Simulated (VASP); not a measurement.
# Ti (Im-3m) in VASP: settings compared

The runs below take Ti through single point, relaxation of cell and atoms, with r2SCANh, PBE0, PBE.

All numbers are computed with VASP 6.6.1; they aren't measurements. Logs are shortened: lines on timing, memory, paths and dates and some standing lists are left out, and cuts for length are marked.

### 1 The cell of the first run

Symmetry: Im-3m, No. 229, cubic system. Conventional cell: a = 3.282 Å, b = 3.282 Å, c = 3.282 Å, α = 90.00°, β = 90.00°, γ = 90.00°. Ti (site symmetry m-3m) has 14 Ti at 2.84 to 3.28 Å within 3.7 Å.

This isn't the form of Ti at room conditions, which is hcp.

### 2 Single point, r2SCANh

The input, POSCAR:

```
Ti
1.0
   -1.6410000000      1.6410000000      1.6410000000
    1.6410000000     -1.6410000000      1.6410000000
    1.6410000000      1.6410000000     -1.6410000000
Ti
1
Direct
    0.0000000000      0.0000000000      0.0000000000
```

The input, INCAR.step1:

```
SYSTEM = Ti
  PREC = Accurate
  ENCUT = 520
  EDIFF = 1E-5
  ISMEAR = -1
  SIGMA = 0.05
  LREAL = .False.
  LASPH = .True.
  NELM = 60
  ALGO = Normal
  ISIF = 2
  LWAVE = .True.
  GGA = PE
  NBANDS = 12
```

The input, INCAR.step2:

```
SYSTEM = Ti
  PREC = Accurate
  ENCUT = 520
  EDIFF = 1E-6
  ISMEAR = -1
  SIGMA = 0.05
  LREAL = .False.
  LASPH = .True.
  NELM = 60
  ALGO = Normal
  ISIF = 2
  LWAVE = .False.
  LCHARG = .True.
  METAGGA = R2SCAN
  LHFCALC = .True.
  AEXX = 0.1
  LMIXTAU = .True.
  PRECFOCK = Normal
  LELF = .True.
  LVHAR = .True.
  ISTART = 1
  NBANDS = 12
```

The input, KPOINTS:

```
regular mesh
0
Gamma
  6 6 6
  0 0 0
```

Potentials or basis: VASP PAW PBE potentials, release 64 (Ti_sv).

Started as:

```bash
cat potpaw_PBE.64/Ti_sv/POTCAR > POTCAR
cp INCAR.step1 INCAR
mpirun -np 1 vasp_std > vasp.out
cp INCAR.step2 INCAR
mpirun -np 1 vasp_std > vasp.out
```

OUTCAR:

```text
SYSTEM = Ti
   PREC = Accurate
   ENCUT = 520
   EDIFF = 1E-6
   ISMEAR = -1
   LREAL = .False.
   LASPH = .True.
   NELM = 60
   ISIF = 2
   METAGGA = R2SCAN
   LHFCALC = .True.
   AEXX = 0.1
   PRECFOCK = Normal
   ISTART = 1

 ion  position               nearest neighbor table
   1  0.000  0.000  0.000-

  LATTYP: Found a body centered cubic cell.
 ALAT       =     3.2820000000

  Lattice vectors:

 A1 = (  -1.6410000000,   1.6410000000,   1.6410000000)
 A2 = (   1.6410000000,  -1.6410000000,   1.6410000000)
 A3 = (   1.6410000000,   1.6410000000,  -1.6410000000)

Analysis of symmetry for initial positions (statically):
=====================================================================
 Subroutine PRICEL returns:
 Original cell was already a primitive cell.

 Routine SETGRP: Setting up the symmetry group for a
 body centered cubic supercell.

 Subroutine GETGRP returns: Found 48 space group operations
 (whereof 48 operations were pure point group operations)
 out of a pool of 48 trial point group operations.

The static configuration has the point symmetry O_h .

Analysis of symmetry for dynamics (positions and initial velocities):
=====================================================================
 Subroutine PRICEL returns:
 Original cell was already a primitive cell.

 Routine SETGRP: Setting up the symmetry group for a
 body centered cubic supercell.

 Subroutine GETGRP returns: Found 48 space group operations
 (whereof 48 operations were pure point group operations)
 out of a pool of 48 trial point group operations.

The dynamic configuration has the point symmetry O_h .

 Subroutine INISYM returns: Found 48 space group operations
 (whereof 48 operations are pure point group operations),
 and found     1 'primitive' translations

----------------------------------------------------------------------------------------

                                     Primitive cell

  volume of cell :      17.6761

  direct lattice vectors                    reciprocal lattice vectors
    -1.641000000  1.641000000  1.641000000     0.000000000  0.304692261  0.304692261
     1.641000000 -1.641000000  1.641000000     0.304692261  0.000000000  0.304692261
     1.641000000  1.641000000 -1.641000000     0.304692261  0.304692261  0.000000000

  length of vectors
     2.842295375  2.842295375  2.842295375     0.430899928  0.430899928  0.430899928

  position of ions in fractional coordinates (direct lattice)
     0.000000000  0.000000000  0.000000000

  ion indices of the primitive-cell ions
   primitive index   ion index
                 1           1

----------------------------------------------------------------------------------------

 KPOINTS: regular mesh

Automatic generation of k-mesh.
 Grid dimensions read from file:
 generate k-points for:    6    6    6

 Generating k-lattice:

  Cartesian coordinates                     Fractional coordinates (reciprocal lattice)
     0.000000000  0.050782043  0.050782043     0.166666667  0.000000000  0.000000000
     0.050782043  0.000000000  0.050782043     0.000000000  0.166666667  0.000000000
     0.050782043  0.050782043  0.000000000     0.000000000  0.000000000  0.166666667

  Length of vectors
     0.071816655  0.071816655  0.071816655

  Shift w.r.t. Gamma in fractional coordinates (k-lattice)
     0.000000000  0.000000000  0.000000000

 Subroutine IBZKPT returns following result:
 ===========================================

 Found     16 irreducible k-points:

 Following reciprocal coordinates:
            Coordinates               Weight
  0.000000  0.000000  0.000000      1.000000
  0.166667  0.000000  0.000000     12.000000
  0.333333  0.000000  0.000000     12.000000
  0.500000  0.000000  0.000000      6.000000
  0.166667  0.166667  0.000000     24.000000
  0.333333  0.166667  0.000000     48.000000
[... 8 lines left out ...]
  0.500000  0.500000  0.333333     12.000000
  0.500000  0.500000  0.500000      1.000000
   k-points           NKPTS =     16   k-points in BZ     NKDIM =    216   number of bands    NBANDS=     12
   number of dos      NEDOS =    301   number of ions     NIONS =      1
   total plane-waves  NPLWV =  13824
   dimension x,y,z NGX =    24 NGY =   24 NGZ =   24
   dimension x,y,z NGXF=    48 NGYF=   48 NGZF=   48
   ions per type =               1
   NGX,Y,Z   is equivalent  to a cutoff of  14.04, 14.04, 14.04 a.u.
   NGXF,Y,Z  is equivalent  to a cutoff of  28.08, 28.08, 28.08 a.u.
 SYSTEM =  Ti
   PREC   = accura    normal or accurate (medium, high low for compatibility)
   ISTART =      1    job   : 0-new  1-cont  2-samecut
   ICHARG =      0    charge: 1-file 2-atom 10-const
   ISPIN  =      1    spin polarized calculation?
   LNONCOLLINEAR =      F non collinear calculations
   LSORBIT =      F    spin-orbit coupling
   LASPH  =      T    aspherical Exc in radial PAW
   ENCUT  =  520.0 eV  38.22 Ry    6.18 a.u.   5.28  5.28  5.28*2*pi/ulx,y,z
   NELM   =     60;   NELMIN=  2; NELMDL=  0     # of ELM steps
   EDIFF  = 0.1E-05   stopping-criterion for ELM
   LREAL  =      F    real-space projection
   EDIFFG = 0.1E-04   stopping-criterion for IOM
   NSW    =      0    number of steps for IOM
   IBRION =     -1    ionic relax: 0-MD 1-quasi-New 2-CG
   NFREE  =      0    steps in history (QN), initial steepest desc. (CG)
   ISIF   =      2    stress and relaxation
   ISYM   =      3    0-nonsym 1-usesym 2-fastsym
   POTIM  = 0.5000    time-step for ionic-motion
   TEBEG  =    0.0;   TEEND  =   0.0 temperature during run
   PSTRESS=    0.0 pullay stress
   NELECT =      12.0000    total number of electrons
   NUPDOWN=      -1.0000    fix difference up-down
   EMIN   =  10.00;   EMAX   =-10.00  energy-range for DOS
   EFERMI =   0.00;   METHOD = LEGACY
   ISMEAR =    -1;   SIGMA  =   0.05  broadening in eV -4-tet -1-fermi 0-gaus
   EFERMI_NEDOS =   21; number of points for ismear=-14 and -15
   IALGO  =     38    algorithm
   IMIX   =      1    mixing-type and parameters
     AMIX     =   0.40;   BMIX     =  1.00
     AMIX_MAG =   1.60;   BMIX_MAG =  1.00
  volume/ion in A,a.u.               =      17.68       119.28
  Fermi-wavevector in a.u.,A,eV,Ry     =   1.438821  2.718977 28.166848  2.070205
  Thomas-Fermi vector in A             =   2.557745
   LORBIT       =      0    0 simple, 1 ext, 2 COOP (PROOUT), +10 PAW based schemes
   METAGGA = R2SCAN    functional components
   LHFCALC =     T    Hartree Fock is set to
   PRECFOCK=normal    Normal, Fast or Accurate (Low or Medium for compatibility)
   ENCUT4O =  -1.0   cutoff for four orbital integrals eV
   NKREDX  =     1    reduce k-point grid by
   NKREDY  =     1    reduce k-point grid by
   NKREDZ  =     1    reduce k-point grid by
   AEXX    =    0.1000 exact exchange contribution
   HFSCREEN=    0.0000 screening length (either q_TF or 0.3 A-1)
   HFSCREENC=   0.0000 screening length for correlation (either q_TF or 0.3 A-1)
   ENCUTFOCK=  -1.0 apply spherical cutoff to Coloumb kernel
   IVDW    =     0    specifies the selected vdW correction
   LEPSILON=     F    determine dielectric tensor
   LRPA    =     F    only Hartree local field effects (RPA)
 non-spin polarized calculation
  energy-cutoff  :      520.00
  volume of cell :       17.68
 maximum number of plane-waves:       490
 NGX is ok and might be reduce to    24

 number of electron      12.0000001 magnetization

 Free energy of the ion-electron system (eV)
  ---------------------------------------------------
  ext. energy  EPLUGINS =         0.00000000
  ---------------------------------------------------
  free energy    TOTEN  =       -13.33097521 eV

  energy without entropy =      -13.31512772  energy(sigma->0) =      -13.32305147

 E-fermi :   7.9219     XC(G=0): -11.2227

 val. band max:        7.9098783717   @ k =   0.3333   0.1667   0.0000
 cond. band min:       8.1559741978   @ k =   0.3333   0.0000   0.0000
 fundamental gap:      0.2460958261
 Fermi energy:         7.9218782945

 k-point     1 :       0.0000    0.0000    0.0000
  band No.  band energies     occupation
      1     -52.9444      2.00000
      2     -27.2254      2.00000
      3     -27.2254      2.00000
      4     -27.2254      2.00000
      5       1.0398      2.00000
      6       9.4343      0.00000
      7       9.4343      0.00000
      8       9.4343      0.00000
      9      11.1503      0.00000
     10      11.1503      0.00000
     11      26.3282      0.00000
     12      26.3282      0.00000

 k-point     2 :       0.1667    0.0000    0.0000
  band No.  band energies     occupation
      1     -52.9123      2.00000
      2     -27.3992      2.00000
      3     -27.2771      2.00000
      4     -27.2267      2.00000
      5       2.0139      2.00000
      6       8.9929      0.00000
      7       9.1380      0.00000
      8      10.1082      0.00000
      9      10.8320      0.00000
     10      11.1751      0.00000
     11      24.5911      0.00000
     12      25.7597      0.00000

 k-point     3 :       0.3333    0.0000    0.0000
  band No.  band energies     occupation
      1     -52.8474      2.00000
      2     -27.7350      2.00000
      3     -27.3792      2.00000
      4     -27.2294      2.00000
      5       4.1797      2.00000
      6       8.1560      0.01835
      7       8.3263      0.00061
      8      11.0257      0.00000
      9      11.3220      0.00000
     10      11.7203      0.00000
     11      20.1183      0.00000
     12      23.3170      0.00000
[... 166 lines left out ...]
 k-point    15 :       0.5000    0.5000    0.3333
  band No.  band energies     occupation
      1     -52.7487      2.00000
      2     -27.7304      2.00000
      3     -27.6139      2.00000
      4     -27.5665      2.00000
      5       5.7719      2.00000
      6       5.8231      2.00000
      7      10.6882      0.00000
      8      10.9095      0.00000
      9      12.4935      0.00000
     10      15.6521      0.00000
     11      16.9886      0.00000
     12      19.0170      0.00000

 k-point    16 :       0.5000    0.5000    0.5000
  band No.  band energies     occupation
      1     -52.7267      2.00000
      2     -27.6736      2.00000
      3     -27.6736      2.00000
      4     -27.6735      2.00000
      5       5.3123      2.00000
      6       5.3123      2.00000
      7      12.4095      0.00000
      8      12.4095      0.00000
      9      12.4095      0.00000
     10      16.8502      0.00000
     11      16.8504      0.00000
     12      16.8504      0.00000

------------------------ aborting loop because EDIFF is reached ----------------------------------------

  FORCE on cell =-STRESS in cart. coord.  units (eV):
  Direction    XX          YY          ZZ          XY          YZ          ZX
  --------------------------------------------------------------------------------------
  -------------------------------------------------------------------------------------
  Total       -0.1929119     -0.1929119     -0.1929119      0.0000000     -0.0000000      0.0000000
  in kB      -17.4857368    -17.4857368    -17.4857368      0.0000000     -0.0000000      0.0000000
  external PRESSURE =     -17.4857368 kB  Pullay stress =       0.0000000 kB

 VOLUME and BASIS-vectors are now :
 -----------------------------------------------------------------------------
  energy-cutoff  :      520.00
  volume of cell :       17.68
      direct lattice vectors                 reciprocal lattice vectors
    -1.641000000  1.641000000  1.641000000     0.000000000  0.304692261  0.304692261
     1.641000000 -1.641000000  1.641000000     0.304692261  0.000000000  0.304692261
     1.641000000  1.641000000 -1.641000000     0.304692261  0.304692261  0.000000000

 POSITION                                       TOTAL-FORCE (eV/Angst)
 -----------------------------------------------------------------------------------
      0.00000      0.00000      0.00000        -0.000000      0.000000     -0.000000
 -----------------------------------------------------------------------------------
    total drift:                                0.000000      0.000000      0.000000

  FREE ENERGIE OF THE ION-ELECTRON SYSTEM (eV)
  ---------------------------------------------------
  free  energy   TOTEN  =       -13.3309752100 eV

  energy  without entropy=      -13.3151277220  energy(sigma->0) =      -13.32305147
```

Wall time 8.8 min (1 thread of Intel Xeon Platinum 8259CL at 2.50GHz (Skylake/Cascade Lake), shared host); peak memory 0.15 GiB.

What came out:

```
Free energy            : -13.3310 eV
Pressure               : -1.7 GPa
Band gap on the k mesh : zero (bands 6 and 7 overlap by 2.41 eV)
```

Caveat: the k points lie up to 0.45 Å⁻¹ apart, too coarse for converged energies and pressures of a metal; the PAW data sets were made with another functional, which shifts forces and pressure a little.

### 3 Relaxation of cell and atoms, PBE0

POSCAR is that of step 2.

The input, INCAR.step1:

```
SYSTEM = Ti
  PREC = Accurate
  ENCUT = 550
  EDIFF = 1E-5
  ISMEAR = -1
  SIGMA = 0.05
  LREAL = .FALSE.
  LASPH = .TRUE.
  NELM = 120
  ALGO = Normal
  LWAVE = .TRUE.
  LCHARG = .FALSE.
  GGA = PE
  NBANDS = 12
  GGA_COMPAT = .FALSE.
  IBRION = 2
  ISIF = 3
  EDIFFG = -0.005
  NELMIN = 4
  NSW = 100
  KPAR = 8
```

The input, INCAR.step2:

```
SYSTEM = Ti
  PREC = Accurate
  ENCUT = 550
  EDIFF = 1E-7
  ISMEAR = -1
  SIGMA = 0.05
  LREAL = .FALSE.
  LASPH = .TRUE.
  NELM = 120
  ALGO = Normal
  ISIF = 3
  LWAVE = .FALSE.
  LCHARG = .FALSE.
  GGA = PE
  LHFCALC = .TRUE.
  AEXX = 0.25
  PRECFOCK = Normal
  IBRION = 2
  NSW = 60
  EDIFFG = -0.01
  ISTART = 1
  GGA_COMPAT = .FALSE.
  NELMIN = 4
  KPAR = 8
```

The input, KPOINTS:

```
regular mesh
0
G
  6 6 6
  0 0 0
```

Potentials or basis: VASP PAW PBE potentials, release 64 (Ti_sv).

Started as:

```bash
cat potpaw_PBE.64/Ti_sv/POTCAR > POTCAR
cp INCAR.step1 INCAR
mpirun -np 8 vasp_std > vasp.out
cp INCAR.step2 INCAR
mpirun -np 8 vasp_std > vasp.out
```

It took 8.2 min on 8 MPI ranks of AMD EPYC 7R13 (Zen 3), shared host; peak memory 0.15 GiB.

The run converged. Its results:

* Free energy: -10.2584 eV
* Relaxed volume: 17.24 Å³/atom
* Relaxed cell: a = 2.819 Å, b = 2.819 Å, c = 2.819 Å, α = 109.47°, β = 109.47°, γ = 109.47°
* Space group after relaxing (to 0.1 Å): Im-3m (No. 229)
* Energy gained by relaxing: 4.2 meV/atom
* Ionic steps: 3
* Pressure after relaxing: 0.1 GPa
* Band gap on the k mesh: zero (bands 6 and 7 overlap by 3.31 eV)

The path:
```tsv
step	energy change (eV)	largest force (eV/Å)	pressure (GPa)	volume (Å³)
1	0.0000	0.0000	-2.99	17.68
2	-0.0004	0.0000	3.04	16.85
3	-0.0042	0.0000	0.06	17.24
```

Final structure:
```
Ti
1.0
    -1.62754    1.62754    1.62754
     1.62754   -1.62754    1.62754
     1.62754    1.62754   -1.62754
Ti
1
Direct
  0.00000 0.00000 0.00000
```

Levels at points of the mesh, in eV from the Fermi level:
| k point | band 2 | band 3 | band 4 | band 5 | band 6 | band 7 | band 8 | band 9 | band 10 |
| --- | --- | --- | --- | --- | --- | --- | --- | --- | --- |
| (0.00, 0.00, 0.00) | -36.14 | -36.14 | -36.14 | -7.64 | 2.08 | 2.08 | 2.08 | 3.88 | 3.88 |
| (0.50, 0.00, 0.00) | -36.88 | -36.36 | -36.14 | -3.41 | -0.52 | 1.13 | 3.86 | 4.14 | 5.57 |
| (0.50, 0.50, 0.50) | -36.62 | -36.62 | -36.62 | -3.14 | -3.14 | 5.24 | 5.24 | 5.24 | 9.43 |

Caveat: the k points lie up to 0.45 Å⁻¹ apart in the final cell, too coarse for converged energies and pressures of a metal; the PAW data sets were made with another functional, which shifts forces and pressure a little.

### 4 Single point, PBE

This run uses another cell than the first one, of 16.97 Å³/atom.

The input, INCAR:

```
PREC     = Accurate       # precision mode
ENCUT    = 500            # plane-wave cutoff, eV
EDIFF    = 1E-6           # SCF threshold, eV
ISMEAR   = -1             # smearing method
SIGMA    = 0.05           # smearing width, eV
LREAL    = F              # projectors in reciprocal space
LASPH    = T              # aspherical terms in the spheres
NELM     = 120            # most SCF steps
ALGO     = Normal         # electronic algorithm
ISIF     = 2              # what is computed and relaxed
LWAVE    = F              # write WAVECAR
LCHARG   = F              # write CHGCAR
GGA      = PE             # functional
NBANDS   = 12             # bands
GGA_COMPAT= F
```

The input, KPOINTS:

```
regular mesh
0
Gamma
  11 11 11
```

The input, POSCAR:

```
Ti
1.0
   -1.6188216056      1.6188216056      1.6188216056
    1.6188216056     -1.6188216056      1.6188216056
    1.6188216056      1.6188216056     -1.6188216056
Ti
1
Direct
    0.0000000000      0.0000000000      0.0000000000
```

Started as:

```bash
cat potpaw_PBE.64/Ti_sv/POTCAR > POTCAR
mpirun -np 1 vasp_std > vasp.out
```

Wall time 7.7 s (1 thread of Intel Xeon Platinum 8488C (Sapphire Rapids), shared host); peak memory 0.12 GiB.

Results (log left out):

```yaml
Free_energy: -7.7322 eV
Pressure: 1.4 GPa
Band_gap_on_the_k_mesh: zero (bands 6 and 7 overlap by 1.64 eV)
```

Levels at points of the mesh, in eV from the Fermi level:
| k point | band 4 | band 5 | band 6 | band 7 | band 8 | band 9 |
| --- | --- | --- | --- | --- | --- | --- |
| (0.00, 0.00, 0.00) | -32.30 | -6.00 | 1.02 | 1.02 | 1.02 | 2.83 |

### 5 Overview

```tsv
task	level	cell	k mesh	cutoff (eV)	grid for exact exchange (PRECFOCK)	share of exact exchange	second try	gap on the mesh (eV)	pressure (GPa)
single point	r2SCANh	a = 2.842 Å, angles 109.5°, 1 atom	6 × 6 × 6	520	Normal	0.1	-	none	-1.7
relaxation of cell and atoms	PBE0	relaxed from a = 2.842 Å, angles 109.5°, 1 atom	6 × 6 × 6	550	Normal	0.25	timeout	none	0.1
single point	PBE	a = 2.804 Å, angles 109.5°, 1 atom	11 × 11 × 11	500	-	-	-	none	1.4
```

Alike in all rows: potentials or basis VASP PAW PBE potentials, release 64 (Ti_sv); no spin polarisation; smearing fermi-dirac 0.05 eV.

Caveats: some runs use coarse meshes; the PAW data sets were made with another functional, which shifts forces and pressure a little (at least some runs).

Absolute energies hang on the potentials; compare differences alone.

The gap in the log of VASP goes by the Fermi energy; the results here count the filled bands.